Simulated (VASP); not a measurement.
# SiMo5 in VASP: relaxation of the atoms with PBE

Aim: the relaxation of the atoms of SiMo5 with PBE.

Program: VASP 6.6.1. These are calculated values, not measurements. Logs are shortened: lines on timing, memory, paths and dates and some standing lists are left out, and cuts for length are marked.

**1. The cell of the first run**

The cell holds a slab with vacuum, 6 atoms: a = 3.160 Å, b = 3.160 Å, c = 25.321 Å, α = 90.00°, β = 90.00°, γ = 90.00°.

**2. Relaxation of the atoms, PBE**

Input file INCAR:

```
PREC = Accurate
ENCUT = 520
EDIFF = 1E-6
ISMEAR = 0
SIGMA = 0.1
LREAL = False
LASPH = True
NELM = 60
ALGO = Normal
ISIF = 2
LWAVE = False
LCHARG = False
LDIPOL = True
IDIPOL = 3
DIPOL = 0.5 0.5 0.493
GGA = PE
IBRION = 2
NSW = 90
EDIFFG = -0.03
KPAR = 2
```

Input file KPOINTS:

```
Automatic mesh
0
Gamma
  9 9 1
```

Input file POSCAR:

```
SiMo5
1.0
    3.1604413623      0.0000000000      0.0000000000
    0.0000000000      3.1604413623      0.0000000000
    0.0000000000      0.0000000000     25.3208827246
Mo Si
5 1
Selective dynamics
Direct
    0.5000000000      0.5000000000      0.3356912984  F F F
    0.0000000000      0.0000000000      0.3980991023  F F F
    0.5000000000      0.5000000000      0.4588912020  T T T
    0.0000000000      0.0000000000      0.5238531400  T T T
    0.5000000000      0.5000000000      0.5786861018  T T T
    0.0000000000      0.5000000000      0.6632013228  T T T
```

Potentials or basis: VASP PAW PBE potentials, release 64 (Mo_sv, Si).

On the command line:

```sh
$ cat potpaw_PBE.64/Mo_sv/POTCAR potpaw_PBE.64/Si/POTCAR > POTCAR
$ mpirun -np 2 vasp_std > vasp.out
```

OUTCAR:

```text
PREC = Accurate
   ENCUT = 520
   EDIFF = 1E-6
   ISMEAR = 0
   LREAL = False
   LASPH = True
   NELM = 60
   ISIF = 2
   GGA = PE
   IBRION = 2
   NSW = 90
   EDIFFG = -0.03

 ion  position               nearest neighbor table
   1  0.500  0.500  0.336-   2 2.74   2 2.74   2 2.74   2 2.74   3 3.12
   2  0.000  0.000  0.398-   3 2.71   3 2.71   3 2.71   3 2.71   1 2.74   1 2.74   1 2.74   1 2.74
                             4 3.18
   3  0.500  0.500  0.459-   2 2.71   2 2.71   2 2.71   2 2.71   4 2.77   4 2.77   4 2.77   4 2.77
                             5 3.03   1 3.12
   4  0.000  0.000  0.524-   5 2.63   5 2.63   5 2.63   5 2.63   3 2.77   3 2.77   3 2.77   3 2.77
                             2 3.18
   5  0.500  0.500  0.579-   4 2.63   4 2.63   4 2.63   4 2.63   6 2.66   6 2.66   3 3.03
   6  0.000  0.500  0.663-   5 2.66   5 2.66

  LATTYP: Found a simple tetragonal cell.
 ALAT       =     3.1604413623
 C/A-ratio  =     8.0118185474

  Lattice vectors:

 A1 = (   3.1604413623,   0.0000000000,   0.0000000000)
 A2 = (   0.0000000000,   3.1604413623,   0.0000000000)
 A3 = (   0.0000000000,   0.0000000000,  25.3208827246)

Analysis of symmetry for initial positions (statically):
=====================================================================
 Subroutine PRICEL returns:
 Original cell was already a primitive cell.

 Routine SETGRP: Setting up the symmetry group for a
 simple tetragonal supercell.

 Subroutine GETGRP returns: Found  4 space group operations
 (whereof  4 operations were pure point group operations)
 out of a pool of 16 trial point group operations.

The static configuration has the point symmetry C_2v.

Analysis of symmetry for dynamics (positions and initial velocities):
=====================================================================
 Subroutine PRICEL returns:
 Original cell was already a primitive cell.

 Routine SETGRP: Setting up the symmetry group for a
 simple tetragonal supercell.

 Subroutine GETGRP returns: Found  4 space group operations
 (whereof  4 operations were pure point group operations)
 out of a pool of 16 trial point group operations.

The dynamic configuration has the point symmetry C_2v.

Analysis of constrained symmetry for selective dynamics:
=====================================================================
 Subroutine PRICEL returns:
 Original cell was already a primitive cell.

 Routine SETGRP: Setting up the symmetry group for a
 simple tetragonal supercell.

 Subroutine GETGRP returns: Found  4 space group operations
[... 126 lines left out ...]
   EFERMI_NEDOS =   21; number of points for ismear=-14 and -15
   IALGO  =     38    algorithm
   IMIX   =      4    mixing-type and parameters
     AMIX     =   0.40;   BMIX     =  1.00
     AMIX_MAG =   1.60;   BMIX_MAG =  1.00
  volume/ion in A,a.u.               =      42.15       284.46
  Fermi-wavevector in a.u.,A,eV,Ry     =   1.086828  2.053806 16.071121  1.181194
  Thomas-Fermi vector in A             =   2.222973
   LORBIT       =      0    0 simple, 1 ext, 2 COOP (PROOUT), +10 PAW based schemes
   GGA     = PE    functional components
   LHFCALC =     F    Hartree Fock is set to
   AEXX    =    0.0000 exact exchange contribution
   IVDW    =     0    specifies the selected vdW correction
   LEPSILON=     F    determine dielectric tensor
   LRPA    =     F    only Hartree local field effects (RPA)
 conjugate gradient relaxation of ions
 non-spin polarized calculation
 Gauss-broadening in eV      SIGMA  =   0.10
  energy-cutoff  :      520.00
  volume of cell :      252.91
 maximum number of plane-waves:      6884
   NGX = 11   NGY = 11   NGZ = 95

 dipolmoment           0.000000      0.000000     -0.066688 electrons x Angstroem

--------------------------------------- Ionic step        1  -------------------------------------------

 number of electron      74.0000014 magnetization

 Free energy of the ion-electron system (eV)
  ---------------------------------------------------
  ext. energy  EPLUGINS =         0.00000000
  ---------------------------------------------------
  free energy    TOTEN  =       -55.92027836 eV

  energy without entropy =      -55.88342423  energy(sigma->0) =      -55.90185130

------------------------ aborting loop because EDIFF is reached ----------------------------------------

  FORCE on cell =-STRESS in cart. coord.  units (eV):
  Direction    XX          YY          ZZ          XY          YZ          ZX
  --------------------------------------------------------------------------------------
  -------------------------------------------------------------------------------------
  Total       -5.9169889     -6.5342460     -1.7810557      0.0000000      0.0000000      0.0000000
  in kB      -37.4832309    -41.3934615    -11.2827190      0.0000000      0.0000000      0.0000000
  external PRESSURE =     -30.0531371 kB  Pullay stress =       0.0000000 kB
[... 227 lines left out ...]
--------------------------------------- Ionic step        7  -------------------------------------------

 number of electron      74.0000012 magnetization

 dipolmoment           0.000000      0.000000      0.057514 electrons x Angstroem

 Free energy of the ion-electron system (eV)
  ---------------------------------------------------
  ext. energy  EPLUGINS =         0.00000000
  ---------------------------------------------------
  free energy    TOTEN  =       -56.02068850 eV

  energy without entropy =      -55.98227486  energy(sigma->0) =      -56.00148168

 E-fermi :   1.6091     XC(G=0):  -5.8003

 val. band max:        1.6034304655   @ k =   0.3333   0.2222   0.0000
 cond. band min:       1.6126394387   @ k =  -0.2222   0.3333   0.0000
 fundamental gap:      0.0092089733
 Fermi energy:         1.6090853978

 k-point     1 :       0.0000    0.0000    0.0000
  band No.  band energies     occupation
      1     -59.5726      2.00000
      2     -59.3459      2.00000
      3     -59.2297      2.00000
      4     -59.1329      2.00000
      5     -58.8567      2.00000
      6     -33.8089      2.00000
[... 1117 lines left out ...]
     43       3.4657      0.00000
     44       3.8021      0.00000

 [... further k-points ...]

------------------------ aborting loop because EDIFF is reached ----------------------------------------

 vacuum level on the upper side and lower side of the slab       (xc-potential included)         0.361        -0.636

  FORCE on cell =-STRESS in cart. coord.  units (eV):
  Direction    XX          YY          ZZ          XY          YZ          ZX
  --------------------------------------------------------------------------------------
  -------------------------------------------------------------------------------------
  Total       -6.0426546     -7.1403447     -1.9464691      0.0000000      0.0000000      0.0000000
  in kB      -38.2793045    -45.2330051    -12.3305880      0.0000000      0.0000000      0.0000000
  external PRESSURE =     -31.9476325 kB  Pullay stress =       0.0000000 kB
[... 21 lines left out ...]
  FREE ENERGIE OF THE ION-ELECTRON SYSTEM (eV)
  ---------------------------------------------------
  free  energy   TOTEN  =       -56.0206884964 eV

  energy  without entropy=      -55.9822748608  energy(sigma->0) =      -56.00148168

 reached required accuracy - stopping structural energy minimisation

 vacuum level on the upper side and lower side of the slab         6.501         5.479
```

OSZICAR:

```text
N       E                     dE             d eps       ncg     rms          rms(c)
DAV:   1     0.739390170066E+03    0.73939E+03   -0.46475E+04  2904   0.151E+03
[... 97 lines left out ...]
DAV:   2    -0.560209571890E+02   -0.61528E-03   -0.52228E-03  2656   0.397E-01    0.881E-02
DAV:   3    -0.560210437578E+02   -0.86569E-04   -0.62711E-03  3068   0.257E-01    0.109E-01
DAV:   4    -0.560207165805E+02    0.32718E-03   -0.16274E-03  3028   0.161E-01    0.281E-02
DAV:   5    -0.560206909157E+02    0.25665E-04   -0.23682E-04  2868   0.737E-02    0.173E-02
DAV:   6    -0.560206899193E+02    0.99636E-06   -0.47410E-05  2600   0.400E-02    0.139E-02
DAV:   7    -0.560206884928E+02    0.14265E-05   -0.18247E-05  2360   0.260E-02    0.570E-03
DAV:   8    -0.560206884964E+02   -0.36143E-08   -0.20773E-06  1552   0.887E-03
   7 F= -.56020688E+02 E0= -.56001482E+02  d E =-.120867E-03
```

Run time: 8 min. Hardware: 2 MPI ranks of AMD EPYC 9R45 (Zen 5), shared host; peak memory 0.44 GiB.

Results:

* Free energy: -56.0207 eV
* Energy gained by relaxing: 16.7 meV/atom
* Ionic steps: 7
* Band gap on the k mesh: zero (bands 37 and 38 overlap by 1.01 eV)

Step by step:
| step | energy change (eV) | largest force on free atoms (eV/Å) | pressure (GPa) |
| --- | --- | --- | --- |
| 1 | 0.0000 | 1.5009 | -3.01 |
| 2 | -0.0895 | 0.3053 | -3.27 |
| 3 | -0.0927 | 0.2637 | -3.29 |
| 4 | -0.0979 | 0.1614 | -3.26 |
| 5 | -0.1003 | 0.0570 | -3.19 |
| 6 | -0.1003 | 0.0510 | -3.20 |
| 7 | -0.1004 | 0.0027 | -3.19 |

Final structure:
```yaml
crystal:
  lattice:
    - [3.16044, 0.00000, 0.00000]
    - [0.00000, 3.16044, 0.00000]
    - [0.00000, 0.00000, 25.32088]
  atoms:
    - { symbol: Mo, position: [0.50000, 0.50000, 0.33569] }
    - { symbol: Mo, position: [0.00000, 0.00000, 0.39810] }
    - { symbol: Mo, position: [0.50000, 0.50000, 0.45928] }
    - { symbol: Mo, position: [0.00000, 0.00000, 0.52337] }
    - { symbol: Mo, position: [0.50000, 0.50000, 0.58257] }
    - { symbol: Si, position: [0.00000, 0.50000, 0.66065] }
```
